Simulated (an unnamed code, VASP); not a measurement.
# Two plane-wave programs on W

INCAR

```
SYSTEM = W
ALGO = Fast ; EDIFF = 1E-6
ENCUT = 520 ; GGA = CA
ISIF = 2 ; ISMEAR = 0
LASPH = .True. ; LCHARG = .False.
LREAL = .False. ; LWAVE = .False.
NBANDS = 13 ; NELM = 80
PREC = Accurate ; SIGMA = 0.15
```

KPOINTS

```
k-points
0
Gamma
  20 20 20
  0 0 0
```

File POSCAR:

```
W
1.0
   -0.2234788632      1.9864787842      1.9864787842
    1.7629999210      0.0000000000      1.7629999210
    1.9864787842      1.9864787842     -0.2234788632
W
1
Direct
    0.0000000000      0.0000000000      0.0000000000
```

Input for the unnamed code:

```yaml
crystal:
  lattice:
    - [-0.2234788632, 1.9864787842, 1.9864787842]
    - [1.762999921, 0.0, 1.762999921]
    - [1.9864787842, 1.9864787842, -0.2234788632]
  atoms:
    - { symbol: W, position: [0.0, 0.0, 0.0] }
basis:
  ecutwfc: 420
kpoints:
  mp_grid: { grid: [20, 20, 20] }
hamiltonian:
  xc: lda
  pseudopotentials: { kind: paw, paw: { folder: soft_1 } }
scf:
  occupations: { method: gaussian, width: 0.15 }
output:
  forces: true
  stress: true
  eigenvalues: true
  write_density: true
  write_potential: true
  elf: true
  volumetric_format: npy
```

Change from the starting cell: engineering shear strain xz -0.2250, normal strain along z +0.0000.

Alike in both runs: task single point; functional LDA; k mesh 20 × 20 × 20; occupations gaussian, width 0.15 eV; no spin polarisation.

|  | VASP | unnamed code |
| --- | --- | --- |
| version | VASP 6.6.1 | unnamed code |
| potentials or method | VASP PAW LDA potentials, release 64 (W_sv) | scalar-relativistic, plane waves, PAW |
| plane-wave cutoff (eV) | 520 | 420 |
| valence electrons in the cell | 14 | 14 |

VASP gave:

| Property | Result |
| --- | --- |
| gap on the k mesh at the Fermi level (eV) | none |
| pressure (GPa) | 15.0 |
| traceless stress, the component that is largest in VASP (GPa) | 23.92 |

Problem. What did the unnamed code give for the same quantities?

Solution. gap on the k mesh at the Fermi level (eV): none; pressure (GPa): 12.9; traceless stress, the component that is largest in VASP (GPa): 23.11.

The unnamed code warns that its potentials were made for another functional, while VASP's fit it. LDA's correlation is that of Perdew and Zunger in VASP and of Perdew and Wang (1992) in the unnamed code. A gap of «none» marks a metal or a gap that the smearing closes.

Neither program's run includes spin-orbit coupling.

How long it took:

|  | unnamed code | VASP |
| --- | --- | --- |
| wall time | 5.2 s | not given |
| run on | 1 thread | 1 core |
| processor | AMD EPYC 9R45 (Zen 5) | Intel Xeon 8259CL |
| launch command | `dft run input.yaml --threads 1 --pin off --max-ram 2048MiB --backend cpu --events-out ev --progress --plain --runs-dir out` | `mpirun -np 1 vasp_std > vasp.out` |

Each run was timed once on a host shared with other jobs, which can slow it. A run may also have computed things that aren't shown. The unnamed code was a development build.
